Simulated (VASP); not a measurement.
# Ir: single point with LDA

Ir:

```xyz
1
Lattice="0.0000 1.8263 1.8263 1.8263 0.0000 1.8263 1.8263 1.8263 0.0000" Properties=species:S:1:pos:R:3 pbc="T T T"
Ir    0.0000    0.0000    0.0000
```

- Program: VASP 6.6.1
- Task: single point
- Functional: LDA
- Potentials or basis: VASP PAW LDA potentials, release 64 (Ir_sv_GW)
- Cutoff: 560 eV
- k mesh: 23 × 23 × 23
- Occupations: fermi-dirac, width 0.05 eV
- Spin: collinear spin
- Starting moments: [1.0] μB

- Pressure: 70.8 GPa
- Net moment: 0.00 μB per cell
- Valence electrons inside the program's atomic spheres: Ir 16.80

Levels at points of the mesh, in eV from the Fermi level:
Spin up:
| k point | band 6 | band 7 | band 8 | band 9 | band 10 | band 11 |
| --- | --- | --- | --- | --- | --- | --- |
| (0.00, 0.00, 0.00) | -4.87 | -4.87 | -4.87 | -1.44 | -1.44 | 13.10 |
Spin down:
| k point | band 4 | band 5 | band 6 | band 7 | band 8 | band 9 | band 10 | band 11 | band 12 | band 13 |
| --- | --- | --- | --- | --- | --- | --- | --- | --- | --- | --- |
| (0.00, 0.00, 0.00) | -49.47 | -12.69 | -4.87 | -4.87 | -4.87 | -1.44 | -1.44 | 13.10 | 19.45 | 19.45 |

Run time: 2.2 min on 1 thread of Intel(R) Xeon(R) 6975P-C (Granite Rapids), with other jobs on the host, peak memory 0.24 GiB.

Caveat: the cell stands under pressure; spin-orbit coupling is left out, which moves the levels of the heavy elements.
